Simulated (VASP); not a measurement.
## Hf: single point with r2SCAN

Crystal: Hf.

```
Hf
1.0
     3.19952    0.00000    0.00000
    -1.59976    2.77087    0.00000
     0.00000    0.00000    5.06226
Hf
2
Direct
  0.33333 0.66667 0.25000
  0.66667 0.33333 0.75000
```

| Item | Value |
| --- | --- |
| Program | VASP 6.6.1 |
| Task | single point |
| Functional | r2SCAN |
| Potentials or basis | VASP PAW PBE potentials, release 64 (Hf_pv) |
| Cutoff | 550 eV |
| k mesh | 6 × 6 × 4 |
| Occupations | methfessel-paxton, width 0.05 eV |
| Spin | no spin polarisation |
| Dipole correction | no |
| Further INCAR settings | ALGO = Normal; EDIFF = 1e-06; NBANDS = 17 |

```
Pressure               : -0.5 GPa
Band gap on the k mesh : zero (bands 10 and 11 overlap by 1.67 eV)
```

Stress tensor (GPa, compression positive):
```
-0.78  0.00  0.00
 0.00 -0.78  0.00
 0.00  0.00  0.16
```

Levels at points of the mesh, in eV from the Fermi level:
```tsv
k point	band 6	band 7	band 8	band 9	band 10	band 11	band 12	band 13	band 14	band 15
(0.00, 0.00, 0.00)	-31.39	-7.78	-3.87	0.37	1.29	1.29	1.60	2.16	2.16	2.89
(0.50, 0.00, 0.00)	-31.50	-3.52	-2.88	-2.34	-1.05	0.89	0.95	1.77	6.14	6.65
(0.00, 0.00, 0.50)	-31.47	-5.72	-5.72	0.13	0.13	1.20	1.20	1.20	1.20	5.09
(0.50, 0.00, 0.50)	-31.61	-3.55	-3.55	-1.05	-1.05	1.04	1.04	2.85	2.85	6.34
```

Wall time 55 s on 1 thread of Intel Xeon 8481C (shared host), peak memory 0.17 GiB.

Caveat: the k points lie up to 0.38 Å⁻¹ apart, too coarse for converged energies and pressures of a metal; the PAW data sets were made with another functional, which shifts forces and pressure a little; spin-orbit coupling is left out, which moves the levels of the heavy elements.
